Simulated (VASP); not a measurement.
Input of a VASP 6.6.1 run:

File INCAR:

```
SYSTEM = GaW
PREC     = Accurate       ! precision mode
ENCUT    = 500            ! plane-wave cutoff, eV
EDIFF    = 1E-6           ! SCF threshold, eV
ISMEAR   = -1             ! smearing method
SIGMA    = 0.1            ! smearing width, eV
LREAL    = .FALSE.        ! projectors in reciprocal space
LASPH    = .TRUE.         ! aspherical terms in the spheres
NELM     = 120            ! most SCF steps
ALGO     = Normal         ! electronic algorithm
ISIF     = 2              ! what is computed and relaxed
LWAVE    = .FALSE.        ! write WAVECAR
LCHARG   = .FALSE.        ! write CHGCAR
GGA      = PE             ! functional
NBANDS   = 20             ! bands
GGA_COMPAT= .FALSE.
```

The input KPOINTS:

```
regular mesh
0
G
  22 22 22
  0 0 0
```

The input POSCAR:

```
GaW
1.0
    0.0000000000      2.5656919206      2.5656919206
    2.5656919206      0.0000000000      2.5656919206
    2.5656919206      2.5656919206      0.0000000000
Ga W
1 1
Direct
    0.5000000000      0.5000000000      0.5000000000
    0.0000000000      0.0000000000      0.0000000000
```

Potentials or basis: VASP PAW PBE potentials, release 64 (Ga_d, W_sv).

Launch:

```sh
$ cat potpaw_PBE.64/Ga_d/POTCAR potpaw_PBE.64/W_sv/POTCAR > POTCAR
$ mpirun -np 1 vasp_std > vasp.out
```

(1) Estimate the pressure.

(2) Estimate the band gap on the k mesh.

Answers

(1) 0.6 GPa.

(2) zero (an odd number of electrons rules out a gap without spin polarisation).

Caveat: spin-orbit coupling is left out, which moves the levels of the heavy elements.

Run time: the PBE single point behind this (2 atoms in its input) took 2.3 min of wall time on one MPI rank of Intel Xeon Platinum 8375C (Ice Lake). The host was shared with other jobs.
